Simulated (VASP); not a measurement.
Set up this calculation in VASP 6.6.1, as the native input.

* Task: single point
* Functional: PBE
* Potentials or basis: VASP PAW PBE potentials, release 64 (Se, Li_sv)
* Cutoff: 750 eV
* k mesh: 6 × 6 × 6
* Occupations: gaussian, width 0.01 eV
* Spin: no spin polarisation
* Dipole correction: no
* Further INCAR settings: ALGO = Normal; EDIFF = 1e-06; NBANDS = 13

The structure of Li2Se lies in POSCAR:

```
Li2Se
1.0
    0.0000000000      2.9935210614      2.9935210614
    2.9935210614      0.0000000000      2.9935210614
    2.9935210614      2.9935210614      0.0000000000
Se Li
1 2
Direct
    0.0000000000      0.0000000000      0.0000000000
    0.2500000000      0.2500000000      0.2500000000
    0.7500000000      0.7500000000      0.7500000000
```

The input as run:

INCAR

```
SYSTEM = Li2Se
PREC = Accurate ; ENCUT = 750
EDIFF = 1E-6 ; ISMEAR = 0
SIGMA = 0.01 ; LREAL = .False.
LASPH = .True. ; NELM = 120
ALGO = Normal ; ISIF = 2
LWAVE = .False. ; LCHARG = .False.
GGA = PE ; NBANDS = 13
GGA_COMPAT = .False.
```

KPOINTS

```
regular mesh
0
Gamma
  6 6 6
  0 0 0
```

Potentials or basis: VASP PAW PBE potentials, release 64 (Se, Li_sv).

Launch:

```console
$ cat potpaw_PBE.64/Se/POTCAR potpaw_PBE.64/Li_sv/POTCAR > POTCAR
$ mpirun -np 1 vasp_std > vasp.out
```

It gave:

The pressure is 0.3 GPa. The band gap on the k mesh is 2.97 eV (least direct gap 3.42 eV).

Caveat: the structure was generated, so it needn't be the stable form of Li2Se.

Wall time 46 s on 1 thread of Intel Xeon 8259CL, with other jobs on the host, peak memory 0.24 GiB.
